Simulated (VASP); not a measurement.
# CoSbH4: single point with PBE

CoSbH4:

```
Co Sb H
1.0
     2.48024   -2.84617    0.00000
     2.48024    2.84617    0.00000
     0.00000    0.00000    4.67665
Co Sb H
1 1 4
Direct
  0.50000 0.50000 0.50000
  0.00000 0.00000 0.50000
  0.32946 0.67054 0.75746
  0.67054 0.32946 0.75746
  0.32946 0.67054 0.24254
  0.67054 0.32946 0.24254
```

The cell was generated, and may not be a known phase.

| Quantity | Value |
| --- | --- |
| Program | VASP 6.6.1 |
| Task | single point |
| Functional | PBE |
| Potentials or basis | VASP PAW PBE potentials, release 64 (Co_sv, Sb_d_GW, H) |
| Cutoff | 690 eV |
| k mesh | 8 × 8 × 8 |
| Occupations | gaussian, width 0.1 eV |
| Spin | no spin polarisation |

```json
{"Pressure": "-0.2 GPa", "Band gap on the k mesh": "zero (bands 18 and 19 overlap by 0.90 eV)"}
```

Forces in eV/Å, atoms in the order of the input:
```
Co   0.000  0.000  0.000
Sb   0.000  0.000  0.000
H    0.000  0.002  0.001
H    0.000 -0.002  0.001
H    0.000  0.002 -0.001
H    0.000 -0.002 -0.001
```

Stress tensor (GPa, compression positive):
```
-0.19  0.00  0.00
 0.00 -0.30  0.00
 0.00  0.00 -0.21
```

Levels at points of the mesh, in eV from the Fermi level:
```tsv
k point	band 16	band 17	band 18	band 19	band 20	band 21
(0.00, 0.00, 0.00)	-1.27	-1.12	0.11	1.23	3.84	4.04
(0.50, 0.00, 0.00)	-1.59	-0.90	-0.44	0.92	3.27	4.27
(0.50, 0.50, 0.00)	-1.33	-0.96	-0.77	-0.08	0.76	3.46
(0.00, 0.00, 0.50)	-1.17	-1.16	0.25	1.81	2.84	3.67
(0.50, 0.00, 0.50)	-1.78	-0.89	0.11	0.47	3.44	5.20
(0.50, 0.50, 0.50)	-1.44	-0.95	-0.77	-0.57	0.05	1.84
```

It took 100 s on 1 thread of Intel(R) Xeon(R) 6975P-C (Granite Rapids), with other jobs on the host, peak memory 0.44 GiB.

Caveat: spin-orbit coupling is left out, which moves the levels of the heavy elements; the run has no spin polarisation. Spin polarisation is off, so any magnetic state and its effect on volume and gap are missing.
